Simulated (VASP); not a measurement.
CmSe2, 3 atoms in the cell. The structure is trigonal, space group R-3m (No. 166). The conventional cell has a = 4.210 Å, b = 4.210 Å, c = 24.744 Å, α = 90.00°, β = 90.00°, γ = 120.00°. Cm (site symmetry -3m) has 6 Se at 2.84 Å within 3.7 Å. Se (site symmetry 3m) has 3 Cm at 2.84 Å and 3 Se at 3.82 Å within 3.9 Å. 

* Program: VASP 6.6.1
* Task: relaxation of shape and atoms at fixed volume
* Functional: PBEsol
* Potentials or basis: VASP PAW PBE potentials, release 64 (Cm, Se)
* Cutoff: 600 eV
* k mesh: 6 × 6 × 6
* Occupations: gaussian, width 0.05 eV
* Spin: collinear spin
* Starting moments: [7.31, 0.0, 0.0] μB
* Hubbard terms: Cm f U = 3.0 eV
* Dipole correction: no
* Further INCAR settings: ALGO = Normal; EDIFF = 1e-06; IBRION = 2; EDIFFG = -0.01; NSW = 60; ISIF = 4

Potentials or basis: VASP PAW PBE potentials, release 64 (Cm, Se).

Launch:

```bash
$ cat potpaw_PBE.64/Cm/POTCAR potpaw_PBE.64/Se/POTCAR > POTCAR
$ mpirun -np 1 vasp_std > vasp.out
```

Hardware: 1 thread of AMD EPYC 7R13 Processor (Zen 3), on a shared host.

Q: Estimate the wall time of this run.

A: Wall time 39 min on 1 thread of AMD EPYC 7R13 Processor (Zen 3) (shared host), peak memory 1.1 GiB. Counts: scf iterations 46, k points 32, ion steps 1.
